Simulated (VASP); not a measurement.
# H (I4/mmm) in VASP: electric field gradients with LDA

Aim: the electric field gradients of H with LDA.

Everything below comes from runs of VASP 6.6.1. Logs are shortened: lines on timing, memory, paths and dates and some standing lists are left out, and cuts for length are marked.

## Step 1: The cell of the first run

It takes space group I4/mmm (No. 139, tetragonal). Conventional cell: a = 2.820 Å, b = 2.820 Å, c = 3.861 Å, α = 90.00°, β = 90.00°, γ = 90.00°. H (site symmetry 4mm) has 1 H at 0.77 Å within 1.1 Å.

## Step 2: Electric field gradients, LDA

Input file INCAR:

```
PREC = Accurate
ENCUT = 400
EDIFF = 1E-8
ISMEAR = 0
SIGMA = 0.01
LREAL = F
LASPH = T
NELM = 120
ALGO = Normal
ISIF = 2
LWAVE = F
LCHARG = F
LEFG = T
NBANDS = 8
GGA_COMPAT = F
```

Input file KPOINTS:

```
Automatic mesh
0
Gamma
  12 12 12
```

Input file POSCAR:

```
H
1.0
   -1.4101919662      1.4101919662      1.9306203762
    1.4101919662     -1.4101919662      1.9306203762
    1.4101919662      1.4101919662     -1.9306203762
H
2
Direct
    0.9001519543      0.9001519543      0.0000000000
    0.0998480457      0.0998480457      0.0000000000
```

Potentials or basis: VASP PAW LDA potentials, release 64 (H).

The run is started by

```sh
cat potpaw_LDA.64/H/POTCAR > POTCAR
mpirun -np 1 vasp_std > vasp.out
```

OUTCAR:

```text
PREC = Accurate
   ENCUT = 400
   EDIFF = 1E-8
   ISMEAR = 0
   LREAL = F
   LASPH = T
   NELM = 120
   ISIF = 2

 ion  position               nearest neighbor table
   1  0.900  0.900  0.000-   2 0.77
   2  0.100  0.100  0.000-   1 0.77

  LATTYP: Found a body centered tetragonal cell.
 ALAT       =     2.8203839324
 C/A-ratio  =     1.3690479186

  Lattice vectors:

 A1 = (  -1.4101919662,   1.4101919662,   1.9306203762)
 A2 = (   1.4101919662,  -1.4101919662,   1.9306203762)
 A3 = (   1.4101919662,   1.4101919662,  -1.9306203762)

Analysis of symmetry for initial positions (statically):
=====================================================================
 Subroutine PRICEL returns:
 Original cell was already a primitive cell.

 Routine SETGRP: Setting up the symmetry group for a
 body centered tetragonal supercell.

 Subroutine GETGRP returns: Found 16 space group operations
 (whereof 16 operations were pure point group operations)
 out of a pool of 16 trial point group operations.

The static configuration has the point symmetry D_4h.

Analysis of symmetry for dynamics (positions and initial velocities):
=====================================================================
 Subroutine PRICEL returns:
 Original cell was already a primitive cell.

 Routine SETGRP: Setting up the symmetry group for a
 body centered tetragonal supercell.

 Subroutine GETGRP returns: Found 16 space group operations
 (whereof 16 operations were pure point group operations)
 out of a pool of 16 trial point group operations.

The dynamic configuration has the point symmetry D_4h.

 Subroutine INISYM returns: Found 16 space group operations
 (whereof 16 operations are pure point group operations),
 and found     1 'primitive' translations

----------------------------------------------------------------------------------------

                                     Primitive cell

  volume of cell :      15.3572

  direct lattice vectors                    reciprocal lattice vectors
    -1.410191966  1.410191966  1.930620376     0.000000000  0.354561657  0.258984110
     1.410191966 -1.410191966  1.930620376     0.354561657  0.000000000  0.258984110
     1.410191966  1.410191966 -1.930620376     0.354561657  0.354561657  0.000000000

  length of vectors
     2.775712125  2.775712125  2.775712125     0.439074866  0.439074866  0.501425904

  position of ions in fractional coordinates (direct lattice)
     0.900151954  0.900151954  0.000000000
     0.099848046  0.099848046  0.000000000

  ion indices of the primitive-cell ions
   primitive index   ion index
                 1           1
                 2           2

----------------------------------------------------------------------------------------

 KPOINTS: Automatic mesh

Automatic generation of k-mesh.
 Grid dimensions read from file:
 generate k-points for:   12   12   12

 Generating k-lattice:

  Cartesian coordinates                     Fractional coordinates (reciprocal lattice)
     0.000000000  0.029546805  0.021582009     0.083333333  0.000000000  0.000000000
     0.029546805  0.000000000  0.021582009     0.000000000  0.083333333  0.000000000
     0.029546805  0.029546805  0.000000000     0.000000000  0.000000000  0.083333333

  Length of vectors
     0.036589572  0.036589572  0.041785492

  Shift w.r.t. Gamma in fractional coordinates (k-lattice)
     0.000000000  0.000000000  0.000000000

 Subroutine IBZKPT returns following result:
 ===========================================

 Found    163 irreducible k-points:

 Following reciprocal coordinates:
            Coordinates               Weight
  0.000000  0.000000  0.000000      1.000000
  0.083333 -0.000000  0.000000      8.000000
  0.166667 -0.000000  0.000000      8.000000
  0.250000  0.000000  0.000000      8.000000
  0.333333 -0.000000  0.000000      8.000000
  0.416667  0.000000 -0.000000      8.000000
[... 16 lines left out ...]
  0.500000  0.166667  0.000000     16.000000
 -0.416667  0.166667  0.000000     16.000000
 [... further k-points ...]
   k-points           NKPTS =    163   k-points in BZ     NKDIM =    163   number of bands    NBANDS=      8
   number of dos      NEDOS =    301   number of ions     NIONS =      2
   total plane-waves  NPLWV =   5832
   dimension x,y,z NGX =    18 NGY =   18 NGZ =   18
   dimension x,y,z NGXF=    36 NGYF=   36 NGZF=   36
   ions per type =               2
   NGX,Y,Z   is equivalent  to a cutoff of  10.78, 10.78, 10.78 a.u.
   NGXF,Y,Z  is equivalent  to a cutoff of  21.56, 21.56, 21.56 a.u.
 SYSTEM =  unknown system
   PREC   = accura    normal or accurate (medium, high low for compatibility)
   ISTART =      0    job   : 0-new  1-cont  2-samecut
   ICHARG =      2    charge: 1-file 2-atom 10-const
   ISPIN  =      1    spin polarized calculation?
   LNONCOLLINEAR =      F non collinear calculations
   LSORBIT =      F    spin-orbit coupling
   LASPH  =      T    aspherical Exc in radial PAW
   ENCUT  =  400.0 eV  29.40 Ry    5.42 a.u.   4.53  4.53  4.53*2*pi/ulx,y,z
   NELM   =    120;   NELMIN=  2; NELMDL= -5     # of ELM steps
   EDIFF  = 0.1E-07   stopping-criterion for ELM
   LREAL  =      F    real-space projection
   EDIFFG = 0.1E-06   stopping-criterion for IOM
   NSW    =      0    number of steps for IOM
   IBRION =     -1    ionic relax: 0-MD 1-quasi-New 2-CG
   NFREE  =      0    steps in history (QN), initial steepest desc. (CG)
   ISIF   =      2    stress and relaxation
   ISYM   =      2    0-nonsym 1-usesym 2-fastsym
   POTIM  = 0.5000    time-step for ionic-motion
   TEBEG  =    0.0;   TEEND  =   0.0 temperature during run
   PSTRESS=    0.0 pullay stress
   NELECT =       2.0000    total number of electrons
   NUPDOWN=      -1.0000    fix difference up-down
   EMIN   =  10.00;   EMAX   =-10.00  energy-range for DOS
   EFERMI =   0.00;   METHOD = LEGACY
   ISMEAR =     0;   SIGMA  =   0.01  broadening in eV -4-tet -1-fermi 0-gaus
   EFERMI_NEDOS =   21; number of points for ismear=-14 and -15
   IALGO  =     38    algorithm
   IMIX   =      4    mixing-type and parameters
     AMIX     =   0.40;   BMIX     =  1.00
     AMIX_MAG =   1.60;   BMIX_MAG =  1.00
  volume/ion in A,a.u.               =       7.68        51.82
  Fermi-wavevector in a.u.,A,eV,Ry     =   0.829813  1.568120  9.368837  0.688590
  Thomas-Fermi vector in A             =   1.942424
   LORBIT       =      0    0 simple, 1 ext, 2 COOP (PROOUT), +10 PAW based schemes
   GGA     = CA    functional components
   LHFCALC =     F    Hartree Fock is set to
   AEXX    =    0.0000 exact exchange contribution
   IVDW    =     0    specifies the selected vdW correction
   LEPSILON=     F    determine dielectric tensor
   LRPA    =     F    only Hartree local field effects (RPA)
 non-spin polarized calculation
 Gauss-broadening in eV      SIGMA  =   0.01
  energy-cutoff  :      400.00
  volume of cell :       15.36
 maximum number of plane-waves:       294
   NGX =  9   NGY =  9   NGZ =  9

 number of electron       1.9999998 magnetization

 Free energy of the ion-electron system (eV)
  ---------------------------------------------------
  ext. energy  EPLUGINS =         0.00000000
  ---------------------------------------------------
  free energy    TOTEN  =        -6.79866078 eV

  energy without entropy =       -6.79866078  energy(sigma->0) =       -6.79866078

 E-fermi :  -6.3644     XC(G=0):  -7.2847

 val. band max:       -6.4285980773   @ k =   0.5000   0.5000   0.5000
 cond. band min:       0.7334970485   @ k =   0.5000   0.0000   0.0000
 fundamental gap:      7.1620951257
 Fermi energy:        -6.3643504371

 k-point     1 :       0.0000    0.0000    0.0000
  band No.  band energies     occupation
      1     -11.2571      2.00000
      2      10.1241      0.00000
      3      12.6455      0.00000
      4      20.9549      0.00000
      5      20.9549      0.00000
      6      22.5060      0.00000
      7      22.5060      0.00000
      8      24.2129      0.00000
[... 243 lines left out ...]
 k-point    24 :      -0.4167    0.1667    0.0000
  band No.  band energies     occupation
      1      -8.4855      2.00000
      2       3.0863      0.00000
      3       9.7547      0.00000
      4      13.2353      0.00000
      5      16.0648      0.00000
      6      22.7444      0.00000
      7      23.7585      0.00000
      8      25.8569      0.00000

 [... further k-points ...]

------------------------ aborting loop because EDIFF is reached ----------------------------------------

  FORCE on cell =-STRESS in cart. coord.  units (eV):
  Direction    XX          YY          ZZ          XY          YZ          ZX
  --------------------------------------------------------------------------------------
  -------------------------------------------------------------------------------------
  Total       -0.1160345     -0.1160345     -0.1109976      0.0000000     -0.0000000      0.0000000
  in kB      -12.1055437    -12.1055437    -11.5800647      0.0000000     -0.0000000      0.0000000
  external PRESSURE =     -11.9303841 kB  Pullay stress =       0.0000000 kB

 VOLUME and BASIS-vectors are now :
 -----------------------------------------------------------------------------
  energy-cutoff  :      400.00
  volume of cell :       15.36
      direct lattice vectors                 reciprocal lattice vectors
    -1.410191966  1.410191966  1.930620376     0.000000000  0.354561657  0.258984110
     1.410191966 -1.410191966  1.930620376     0.354561657  0.000000000  0.258984110
     1.410191966  1.410191966 -1.930620376     0.354561657  0.354561657  0.000000000

 POSITION                                       TOTAL-FORCE (eV/Angst)
 -----------------------------------------------------------------------------------
      0.00000      0.00000      3.47570         0.000000      0.000000     -0.044041
      0.00000      0.00000      0.38554        -0.000000     -0.000000      0.044041
 -----------------------------------------------------------------------------------
    total drift:                                0.000000      0.000000     -0.000000

  FREE ENERGIE OF THE ION-ELECTRON SYSTEM (eV)
  ---------------------------------------------------
  free  energy   TOTEN  =        -6.7986607811 eV

  energy  without entropy=       -6.7986607811  energy(sigma->0) =       -6.79866078

 Electric field gradients (V/A^2)
---------------------------------------------------------------------
 ion       V_xx      V_yy      V_zz      V_xy      V_xz      V_yz
---------------------------------------------------------------------
   1     -14.241   -14.241    28.482    -0.001    -0.001    -0.001
   2     -14.241   -14.241    28.482    -0.001    -0.001    -0.001
---------------------------------------------------------------------

 Electric field gradients after diagonalization (V/A^2)
 (convention: |V_zz| > |V_xx| > |V_yy|)
----------------------------------------------------------------------
 ion       V_xx      V_yy      V_zz     asymmetry (V_yy - V_xx)/ V_zz
----------------------------------------------------------------------
   1     -14.242   -14.240    28.482       0.000
   2     -14.242   -14.240    28.482       0.000
----------------------------------------------------------------------

           NMR quadrupolar parameters

 Cq : quadrupolar parameter    Cq=e*Q*V_zz/h
 eta: asymmetry parameters     (V_yy - V_xx)/ V_zz
 Q  : nuclear electric quadrupole moment in mb (millibarn)
----------------------------------------------------------------------
 ion       Cq(MHz)       eta       Q (mb)
----------------------------------------------------------------------
   1       0.069       0.000       1.000
   2       0.069       0.000       1.000
----------------------------------------------------------------------
```

Wall time 7.1 s (1 thread of Intel Xeon Platinum 8375C at 2.90GHz (Ice Lake), shared host); peak memory 0.11 GiB.

Results:

| Item | Value |
| --- | --- |
| Free energy | -6.7987 eV |
| Pressure | -1.2 GPa |
| Largest force | 0.044 eV/Å |
| Band gap on the k mesh | 7.16 eV (least direct gap 7.69 eV) |
| Largest electric field gradient by atom | H +28.5 V/Å² |

Forces in eV/Å, atoms in the order of the input:
```
H    0.000  0.000 -0.044
H    0.000  0.000  0.044
```

Electric field gradients, principal values (V/Å²):
```csv
atom,least,middle,greatest (by size)
1 H,-14.240,-14.242,28.482
2 H,-14.240,-14.242,28.482
```

Caveat: without QUAD_EFG the Cq values of the log hold for a quadrupole moment of 1 mb, not for the nuclei.
